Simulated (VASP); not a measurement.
# In3SbAs2 (P1) in VASP: single point with PBE

Aim: the single point of In3SbAs2 with PBE.

Everything below comes from runs of VASP 6.6.1. Logs are shortened: lines on timing, memory, paths and dates and some standing lists are left out, and cuts for length are marked.

## (1) The cell of the first run

The typed cell holds 12 atoms: a = 4.486 Å, b = 7.752 Å, c = 10.992 Å, α = 90.11°, β = 89.96°, γ = 90.01°.

## (2) Single point, PBE

Input file INCAR:

```
PREC     = Accurate       # precision mode
ENCUT    = 520            # plane-wave cutoff, eV
EDIFF    = 1E-7           # SCF threshold, eV
ISMEAR   = 0              # smearing method
SIGMA    = 0.2            # smearing width, eV
LREAL    = False          # projectors in reciprocal space
LASPH    = True           # aspherical terms in the spheres
NELM     = 60             # most SCF steps
ALGO     = Normal         # electronic algorithm
ISIF     = 2              # what is computed and relaxed
LWAVE    = False          # write WAVECAR
LCHARG   = True           # write CHGCAR
GGA      = PE             # functional
LELF     = True           # ELF
LVHAR    = True         
NBANDS   = 66             # bands
```

Input file KPOINTS:

```
Automatic mesh
0
Gamma
  6 4 2
```

Input file POSCAR:

```
In3SbAs2
1.0
    4.4859084305     -0.0005532838      0.0013726671
   -0.0008016155      7.7524267378     -0.0079589250
    0.0036790963     -0.0106785131     10.9922204619
In Sb As
6 2 4
Direct
   -0.0005652110      0.0000398546      0.9873042805
    0.4998776996      0.5000497553      0.9872996027
    1.0000317133      0.3332086356      0.6664782489
    0.5000806737      0.8331776749      0.6664348898
    0.5004205193      0.1666279006      0.3472067824
    1.0000383384      0.6666257075      0.3471471475
    0.0003940194      0.0000670147      0.2481459343
    0.5000814570      0.5000319609      0.2481286055
    0.9999091147      0.3334594908      0.9108460900
    0.4995571609      0.8334419670      0.9108217308
    0.5000811851      0.1666442294      0.5901173578
    1.0000933296      0.6666258085      0.5900693296
```

Potentials or basis: VASP PAW PBE potentials, release 64 (In_d, Sb, As).

Run with:

```
cat potpaw_PBE.64/In_d/POTCAR potpaw_PBE.64/Sb/POTCAR potpaw_PBE.64/As/POTCAR > POTCAR
mpirun -np 1 vasp_std > vasp.out
```

OUTCAR:

```text
PREC = Accurate
   ENCUT = 520
   EDIFF = 1E-7
   ISMEAR = 0
   LREAL = False
   LASPH = True
   NELM = 60
   ISIF = 2
   GGA = PE

 ion  position               nearest neighbor table
   1  0.999  0.000  0.987-   9 2.72  10 2.72  10 2.72   7 2.87
   2  0.500  0.500  0.987-  10 2.72   9 2.72   9 2.72   8 2.87
   3  0.000  0.333  0.666-   9 2.69  12 2.72  11 2.72  11 2.72
   4  0.500  0.833  0.666-  10 2.69  11 2.72  12 2.72  12 2.72
   5  0.500  0.167  0.347-  11 2.67   7 2.81   8 2.81   7 2.81
   6  0.000  0.667  0.347-  12 2.67   8 2.81   7 2.81   8 2.81
   7  0.000  0.000  0.248-   5 2.81   6 2.81   5 2.81   1 2.87
   8  0.500  0.500  0.248-   6 2.81   5 2.81   6 2.81   2 2.87
   9  1.000  0.333  0.911-   3 2.69   1 2.72   2 2.72   2 2.72
  10  0.500  0.833  0.911-   4 2.69   2 2.72   1 2.72   1 2.72
  11  0.500  0.167  0.590-   5 2.67   4 2.72   3 2.72   3 2.72
  12  0.000  0.667  0.590-   6 2.67   3 2.72   4 2.72   4 2.72

  LATTYP: Found a triclinic cell.
 ALAT       =     8.9558789947
 B/A-ratio  =     2.1201849069
 C/A-ratio  =     0.5008898264
 COS(alpha) =     0.0001855655
 COS(beta)  =     0.5006932827
 COS(gamma) =     0.7059227267

  Lattice vectors:

 A1 = (   4.4851068150,   7.7518734540,  -0.0065862579)
 A2 = (   0.0020758653,  15.4941749625,  10.9763026119)
 A3 = (   4.4859084305,  -0.0005532838,   0.0013726671)

Analysis of symmetry for initial positions (statically):
=====================================================================
 Subroutine PRICEL returns:
 Original cell was already a primitive cell.

 Routine SETGRP: Setting up the symmetry group for a
 triclinic supercell.

 Subroutine GETGRP returns: Found  1 space group operations
 (whereof  1 operations were pure point group operations)
 out of a pool of  2 trial point group operations.

The static configuration has the point symmetry C_1 .

Analysis of symmetry for dynamics (positions and initial velocities):
=====================================================================
 Subroutine PRICEL returns:
 Original cell was already a primitive cell.

 Routine SETGRP: Setting up the symmetry group for a
 triclinic supercell.

 Subroutine GETGRP returns: Found  1 space group operations
 (whereof  1 operations were pure point group operations)
 out of a pool of  2 trial point group operations.

The dynamic configuration has the point symmetry C_1 .

 Subroutine INISYM returns: Found  1 space group operations
 (whereof  1 operations are pure point group operations),
 and found     1 'primitive' translations

----------------------------------------------------------------------------------------

                                     Primitive cell

  volume of cell :     382.2725

  direct lattice vectors                    reciprocal lattice vectors
     4.485908431 -0.000553284  0.001372667     0.222920314  0.000022974 -0.000074589
    -0.000801616  7.752426738 -0.007958925     0.000015871  0.128991997  0.000125305
     0.003679096 -0.010678513 10.992220462    -0.000027826  0.000093394  0.090973530

  length of vectors
     4.485908675  7.752430865 10.992226264     0.222920327  0.128992059  0.090973582

  position of ions in fractional coordinates (direct lattice)
     0.999434789  0.000039855  0.987304280
     0.499877700  0.500049755  0.987299603
     0.000031713  0.333208636  0.666478249
     0.500080674  0.833177675  0.666434890
     0.500420519  0.166627901  0.347206782
     0.000038338  0.666625708  0.347147148
     0.000394019  0.000067015  0.248145934
     0.500081457  0.500031961  0.248128605
     0.999909115  0.333459491  0.910846090
     0.499557161  0.833441967  0.910821731
     0.500081185  0.166644229  0.590117358
     0.000093330  0.666625809  0.590069330

  ion indices of the primitive-cell ions
   primitive index   ion index
                 1           1
                 2           2
                 3           3
                 4           4
                 5           5
                 6           6
                 7           7
                 8           8
                 9           9
                10          10
                11          11
                12          12

----------------------------------------------------------------------------------------

 KPOINTS: Automatic mesh

Automatic generation of k-mesh.
 Grid dimensions read from file:
 generate k-points for:    6    4    2

 Generating k-lattice:

  Cartesian coordinates                     Fractional coordinates (reciprocal lattice)
     0.037153386  0.000003829 -0.000012432     0.166666667 -0.000000000  0.000000000
     0.000003968  0.032247999  0.000031326     0.000000000  0.250000000  0.000000000
    -0.000013913  0.000046697  0.045486765     0.000000000  0.000000000  0.500000000

  Length of vectors
     0.037153388  0.032248015  0.045486791

  Shift w.r.t. Gamma in fractional coordinates (k-lattice)
     0.000000000  0.000000000  0.000000000

 Subroutine IBZKPT returns following result:
 ===========================================

 Found     28 irreducible k-points:

 Following reciprocal coordinates:
            Coordinates               Weight
  0.000000  0.000000  0.000000      1.000000
  0.166667 -0.000000  0.000000      2.000000
  0.333333 -0.000000  0.000000      2.000000
  0.500000 -0.000000 -0.000000      1.000000
 -0.000000  0.250000  0.000000      2.000000
  0.166667  0.250000  0.000000      2.000000
[... 16 lines left out ...]
 -0.333333  0.250000  0.500000      2.000000
 -0.166667  0.250000  0.500000      2.000000
 [... further k-points ...]
   k-points           NKPTS =     28   k-points in BZ     NKDIM =     28   number of bands    NBANDS=     66
   number of dos      NEDOS =    301   number of ions     NIONS =     12
   total plane-waves  NPLWV = 181440
   dimension x,y,z NGX =    36 NGY =   60 NGZ =   84
   dimension x,y,z NGXF=    72 NGYF=  120 NGZF=  168
   ions per type =               6   2   4
   NGX,Y,Z   is equivalent  to a cutoff of  13.34, 12.87, 12.70 a.u.
   NGXF,Y,Z  is equivalent  to a cutoff of  26.68, 25.73, 25.41 a.u.
 SYSTEM =  unknown system
   PREC   = accura    normal or accurate (medium, high low for compatibility)
   ISTART =      0    job   : 0-new  1-cont  2-samecut
   ICHARG =      2    charge: 1-file 2-atom 10-const
   ISPIN  =      1    spin polarized calculation?
   LNONCOLLINEAR =      F non collinear calculations
   LSORBIT =      F    spin-orbit coupling
   LASPH  =      T    aspherical Exc in radial PAW
   ENCUT  =  520.0 eV  38.22 Ry    6.18 a.u.   8.34 14.41 20.44*2*pi/ulx,y,z
   NELM   =     60;   NELMIN=  2; NELMDL= -5     # of ELM steps
   EDIFF  = 0.1E-06   stopping-criterion for ELM
   LREAL  =      F    real-space projection
   EDIFFG = 0.1E-05   stopping-criterion for IOM
   NSW    =      0    number of steps for IOM
   IBRION =     -1    ionic relax: 0-MD 1-quasi-New 2-CG
   NFREE  =      0    steps in history (QN), initial steepest desc. (CG)
   ISIF   =      2    stress and relaxation
   ISYM   =      2    0-nonsym 1-usesym 2-fastsym
   POTIM  = 0.5000    time-step for ionic-motion
   TEBEG  =    0.0;   TEEND  =   0.0 temperature during run
   PSTRESS=    0.0 pullay stress
   NELECT =     108.0000    total number of electrons
   NUPDOWN=      -1.0000    fix difference up-down
   EMIN   =  10.00;   EMAX   =-10.00  energy-range for DOS
   EFERMI =   0.00;   METHOD = LEGACY
   ISMEAR =     0;   SIGMA  =   0.20  broadening in eV -4-tet -1-fermi 0-gaus
   EFERMI_NEDOS =   21; number of points for ismear=-14 and -15
   IALGO  =     38    algorithm
   IMIX   =      4    mixing-type and parameters
     AMIX     =   0.40;   BMIX     =  1.00
     AMIX_MAG =   1.60;   BMIX_MAG =  1.00
  volume/ion in A,a.u.               =      31.86       214.98
  Fermi-wavevector in a.u.,A,eV,Ry     =   1.074216  2.029974 15.700316  1.153941
  Thomas-Fermi vector in A             =   2.210038
   LORBIT       =      0    0 simple, 1 ext, 2 COOP (PROOUT), +10 PAW based schemes
   GGA     = PE    functional components
   LHFCALC =     F    Hartree Fock is set to
   AEXX    =    0.0000 exact exchange contribution
   IVDW    =     0    specifies the selected vdW correction
   LEPSILON=     F    determine dielectric tensor
   LRPA    =     F    only Hartree local field effects (RPA)
 non-spin polarized calculation
 Gauss-broadening in eV      SIGMA  =   0.20
  energy-cutoff  :      520.00
  volume of cell :      382.27
 maximum number of plane-waves:     10320
 NGX is ok and might be reduce to    36

 number of electron     108.0000002 magnetization

 Free energy of the ion-electron system (eV)
  ---------------------------------------------------
  ext. energy  EPLUGINS =         0.00000000
  ---------------------------------------------------
  free energy    TOTEN  =       -44.51784865 eV

  energy without entropy =      -44.50475329  energy(sigma->0) =      -44.51130097

 E-fermi :   4.3346     XC(G=0):  -8.6517

 val. band max:        4.3112321476   @ k =   0.0000   0.0000   0.0000
 cond. band min:       4.4636550175   @ k =   0.0000   0.0000   0.5000
 fundamental gap:      0.1524228699
 Fermi energy:         4.3346128229

 k-point     1 :       0.0000    0.0000    0.0000
  band No.  band energies     occupation
      1     -10.4651      2.00000
      2     -10.4211      2.00000
      3     -10.4156      2.00000
      4     -10.3742      2.00000
      5     -10.3608      2.00000
      6     -10.3555      2.00000
[... 58 lines left out ...]
     65       7.8558      0.00000
     66       8.1848      0.00000

 k-point     2 :       0.1667   -0.0000    0.0000
  band No.  band energies     occupation
      1     -10.4618      2.00000
      2     -10.4281      2.00000
      3     -10.4161      2.00000
      4     -10.3783      2.00000
      5     -10.3615      2.00000
      6     -10.3587      2.00000
[... 1576 lines left out ...]
     65       8.0077      0.00000
     66       8.0991      0.00000

 [... further k-points ...]

------------------------ aborting loop because EDIFF is reached ----------------------------------------

  FORCE on cell =-STRESS in cart. coord.  units (eV):
  Direction    XX          YY          ZZ          XY          YZ          ZX
  --------------------------------------------------------------------------------------
  -------------------------------------------------------------------------------------
  Total        0.0838863      0.0883365      0.0439459      0.0010532      0.0217702     -0.0259136
  in kB        0.3515836      0.3702353      0.1841858      0.0044144      0.0912431     -0.1086088
  external PRESSURE =       0.3020016 kB  Pullay stress =       0.0000000 kB

 VOLUME and BASIS-vectors are now :
 -----------------------------------------------------------------------------
  energy-cutoff  :      520.00
  volume of cell :      382.27
      direct lattice vectors                 reciprocal lattice vectors
     4.485908431 -0.000553284  0.001372667     0.222920314  0.000022974 -0.000074589
    -0.000801616  7.752426738 -0.007958925     0.000015871  0.128991997  0.000125305
     0.003679096 -0.010678513 10.992220462    -0.000027826  0.000093394  0.090973530

 POSITION                                       TOTAL-FORCE (eV/Angst)
 -----------------------------------------------------------------------------------
      4.48701     -0.01079     10.85404         0.002184      0.000428      0.002712
      2.24564      3.86578     10.84932         0.000050      0.000538      0.002900
      0.00233      2.57606      7.32342        -0.000094      0.001298     -0.000003
      2.24510      6.45176      7.31965        -0.000650      0.001776      0.001120
      2.24598      1.28779      3.81593        -0.001737      0.000429     -0.010824
      0.00091      5.16426      3.81061        -0.000426      0.000443     -0.009971
      0.00268     -0.00213      2.72767         0.000374     -0.001017      0.010521
      2.24383      3.87353      2.72419         0.000445     -0.000888      0.010997
      4.48858      2.57484     10.01094        -0.000520     -0.001516     -0.004144
      2.24365      6.45120     10.00601         0.000405     -0.000542     -0.004127
      2.24536      1.28532      6.48606        -0.000091     -0.000636      0.000344
      0.00206      5.16167      6.48087         0.000059     -0.000314      0.000476
 -----------------------------------------------------------------------------------
    total drift:                               -0.000340      0.000213     -0.000011

  FREE ENERGIE OF THE ION-ELECTRON SYSTEM (eV)
  ---------------------------------------------------
  free  energy   TOTEN  =       -44.5178486475 eV

  energy  without entropy=      -44.5047532910  energy(sigma->0) =      -44.51130097
```

Run time: 28 min. Hardware: 1 thread of Intel Xeon 8481C, shared host; peak memory 0.79 GiB.

What came out:

| Quantity | Value |
| --- | --- |
| Free energy | -44.5178 eV |
| Pressure | 0.0 GPa |
| Largest force | 0.011 eV/Å |
| Band gap on the k mesh | 0.01 eV |

Forces in eV/Å, atoms in the order of the input:
```
In   0.002  0.000  0.003
In   0.000  0.001  0.003
In   0.000  0.001  0.000
In  -0.001  0.002  0.001
In  -0.002  0.000 -0.011
In   0.000  0.000 -0.010
Sb   0.000 -0.001  0.011
Sb   0.000 -0.001  0.011
As  -0.001 -0.002 -0.004
As   0.000 -0.001 -0.004
As   0.000 -0.001  0.000
As   0.000  0.000  0.000
```

Levels at points of the mesh, in eV from the valence-band top:
```csv
k point,band 52,band 53,band 54,band 55,band 56,band 57
"(0.00, 0.00, 0.00)",-0.89,-0.31,0.00,0.01,0.20,1.22
"(0.50, 0.00, 0.00)",-1.98,-1.19,-1.19,1.93,1.93,2.06
"(0.00, 0.50, 0.00)",-0.96,-0.73,-0.73,1.10,1.10,1.64
"(0.50, 0.50, 0.00)",-1.68,-1.22,-1.21,1.25,1.25,1.50
"(0.00, 0.00, 0.50)",-0.78,-0.10,-0.08,0.17,0.35,0.38
"(0.50, 0.00, 0.50)",-1.79,-1.64,-1.64,1.98,1.98,2.12
"(0.00, 0.50, 0.50)",-1.38,-0.60,-0.60,1.02,1.02,1.66
"(0.50, 0.50, 0.50)",-1.15,-1.02,-1.02,0.38,0.39,1.46
```

Caveat: the smearing spreads over this small gap; semilocal functionals underestimate gaps, and a narrow one can read as zero; spin-orbit coupling is left out, which moves the levels of the heavy elements.

The gap in the log of VASP goes by the Fermi energy; the results here count the filled bands.